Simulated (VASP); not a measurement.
# CoSn (P6/mmm) in VASP: notebook, part 2 of 2

VASP 6.6.1.

## Step 3: Single point, PBE, collinear spin, ferromagnetic start

Input file INCAR:

```
SYSTEM = CoSn
  PREC = Accurate
  ENCUT = 600
  EDIFF = 1E-6
  ISMEAR = 0
  SIGMA = 0.15
  LREAL = .False.
  LASPH = .True.
  NELM = 200
  ALGO = Normal
  ISIF = 2
  LWAVE = .False.
  LCHARG = .False.
  ISPIN = 2
  MAGMOM = 1.74 1.74 1.74 0.05 0.05 0.11
  LORBIT = 11
  NUPDOWN = 5.4
  LMAXMIX = 4
  GGA = PE
  NBANDS = 48
  GGA_COMPAT = .False.
```

Input file KPOINTS:

```
regular mesh
0
Gamma
  5 5 5
  0 0 0
```

Input file POSCAR:

```
CoSn
1.0
    5.2460399300      0.0000000000      0.0000000000
   -2.6230199600      4.5432038500      0.0000000000
    0.0000000000      0.0000000000      4.1875903000
Co Sn
3 3
Direct
    0.0000000000      0.5000000000      0.0000000000
    0.5000000000      0.5000000000      0.0000000000
    0.5000000000      0.0000000000      0.0000000000
    0.6666666700      0.3333333300      0.5000000000
    0.3333333300      0.6666666700      0.5000000000
    0.0000000000      0.0000000000      0.0000000000
```

Potentials or basis: VASP PAW PBE potentials, release 64 (Co, Sn_d).

Launch:

```console
$ cat potpaw_PBE.64/Co/POTCAR potpaw_PBE.64/Sn_d/POTCAR > POTCAR
$ mpirun -np 1 vasp_std > vasp.out
```

OUTCAR:

```text
SYSTEM = CoSn
   PREC = Accurate
   ENCUT = 600
   EDIFF = 1E-6
   ISMEAR = 0
   LREAL = .False.
   LASPH = .True.
   NELM = 200
   ISIF = 2
   ISPIN = 2
   LORBIT = 11
   NUPDOWN = 5.4
   GGA = PE

 ion  position               nearest neighbor table
   1  0.000  0.500  0.000-   4 2.58   5 2.58   4 2.58   5 2.58   6 2.62   6 2.62   2 2.62   2 2.62
                             3 2.62   3 2.62
   2  0.500  0.500  0.000-   4 2.58   5 2.58   4 2.58   5 2.58   3 2.62   3 2.62   1 2.62   1 2.62
                             6 2.62   6 2.62
   3  0.500  0.000  0.000-   4 2.58   5 2.58   4 2.58   5 2.58   2 2.62   2 2.62   6 2.62   6 2.62
                             1 2.62   1 2.62
   4  0.667  0.333  0.500-   3 2.58   3 2.58   1 2.58   1 2.58   2 2.58   2 2.58   5 3.03   5 3.03
                             5 3.03   6 3.68   6 3.68   6 3.68   6 3.68   6 3.68   6 3.68
   5  0.333  0.667  0.500-   3 2.58   3 2.58   1 2.58   1 2.58   2 2.58   2 2.58   4 3.03   4 3.03
                             4 3.03   6 3.68   6 3.68   6 3.68   6 3.68   6 3.68   6 3.68
   6  0.000  0.000  0.000-   1 2.62   1 2.62   3 2.62   3 2.62   2 2.62   2 2.62   5 3.68   4 3.68
[... 1707 lines left out ...]
     -0.00000      3.02880      2.09380        -0.000000     -0.000000      0.000000
      0.00000      0.00000      0.00000        -0.000000      0.000000      0.000000
 -----------------------------------------------------------------------------------
    total drift:                                0.000000      0.000000     -0.000000

  FREE ENERGIE OF THE ION-ELECTRON SYSTEM (eV)
  ---------------------------------------------------
  free  energy   TOTEN  =       -31.8094812944 eV

  energy  without entropy=      -31.7096806228  energy(sigma->0) =      -31.75958096

 total charge

# of ion       s       p       d       tot
------------------------------------------
    1        0.418   0.503   7.375   8.296
    2        0.418   0.503   7.375   8.296
    3        0.418   0.503   7.375   8.296
    4        1.141   1.294  10.071  12.507
    5        1.141   1.294  10.071  12.507
    6        1.166   1.199  10.024  12.389
--------------------------------------------------
tot          4.702   5.297  52.292  62.291

 magnetization (x)

# of ion       s       p       d       tot
------------------------------------------
    1        0.011   0.030   1.527   1.568
    2        0.011   0.030   1.527   1.568
    3        0.011   0.030   1.527   1.568
    4        0.025   0.047   0.011   0.084
    5        0.025   0.047   0.011   0.084
    6        0.039   0.108   0.013   0.160
--------------------------------------------------
tot          0.123   0.292   4.618   5.032
```

OSZICAR:

```text
N       E                     dE             d eps       ncg     rms          rms(c)
DAV:   1     0.743261454282E+03    0.74326E+03   -0.33367E+04  3008   0.251E+03
DAV:   2     0.890973458149E+02   -0.65416E+03   -0.62318E+03  2880   0.623E+02
DAV:   3    -0.280501706240E+02   -0.11715E+03   -0.11320E+03  2968   0.223E+02
DAV:   4    -0.343891345881E+02   -0.63390E+01   -0.63078E+01  3360   0.572E+01
DAV:   5    -0.345707468016E+02   -0.18161E+00   -0.18158E+00  3904   0.883E+00    0.176E+01
DAV:   6    -0.366899150555E+02   -0.21192E+01   -0.32463E+01  3536   0.599E+01    0.206E+01
DAV:   7    -0.318850929294E+02    0.48048E+01   -0.12369E+01  3408   0.425E+01    0.582E+00
DAV:   8    -0.318905203670E+02   -0.54274E-02   -0.11132E+00  3408   0.568E+00    0.339E+00
DAV:   9    -0.318126519522E+02    0.77868E-01   -0.21430E-01  3528   0.469E+00    0.595E-01
DAV:  10    -0.318108346331E+02    0.18173E-02   -0.23905E-02  3752   0.130E+00    0.277E-01
DAV:  11    -0.318097406836E+02    0.10939E-02   -0.27663E-03  3648   0.524E-01    0.182E-01
DAV:  12    -0.318094891982E+02    0.25149E-03   -0.69897E-04  3776   0.250E-01    0.797E-02
DAV:  13    -0.318095048006E+02   -0.15602E-04   -0.12370E-04  3752   0.913E-02    0.499E-02
DAV:  14    -0.318094785264E+02    0.26274E-04   -0.42926E-05  3832   0.706E-02    0.212E-02
DAV:  15    -0.318094848402E+02   -0.63138E-05   -0.13232E-05  3016   0.337E-02    0.122E-02
DAV:  16    -0.318094826804E+02    0.21598E-05   -0.17306E-06  2136   0.142E-02    0.688E-03
DAV:  17    -0.318094814765E+02    0.12039E-05   -0.57298E-07  1712   0.728E-03    0.199E-03
DAV:  18    -0.318094812944E+02    0.18206E-06   -0.29868E-07  1584   0.390E-03
   1 F= -.31809481E+02 E0= -.31759581E+02  d E =-.998007E-01  mag=     5.4000
```

stdout:

```text
POSCAR found type information on POSCAR CoSn
 POSCAR found :  2 types and       6 ions
 scaLAPACK will be used
 LDA part: xc-table for (Slater+PW92), standard interpolation
 POSCAR, INCAR and KPOINTS ok, starting setup
 FFT: planning ... GRIDC
 FFT: planning ... GRID_SOFT
 FFT: planning ... GRID
 WAVECAR not read
 entering main loop
```

Run time: 6.4 min. Hardware: 1 thread of Oxide Virtual Turin-like, shared host; peak memory 0.32 GiB.

Results:

```yaml
Free_energy: -31.8095 eV
Pressure: 11.5 GPa
Net_moment: 5.40 μB per cell
Site_moments: Co +1.57; Sn +0.08, +0.16 (each value once) μB
Valence_electrons_inside_the_program's_atomic_spheres: Co 8.30; Sn 12.51, 12.39 (each value once)
```

Stress tensor (GPa, compression positive):
```
 9.72  0.00  0.00
 0.00  9.72  0.00
 0.00  0.00 14.92
```

Caveat: the stress differs along the axes, from 10 to 15 GPa; the total moment is fixed, so each spin has its own Fermi level and the state may be an excited one.
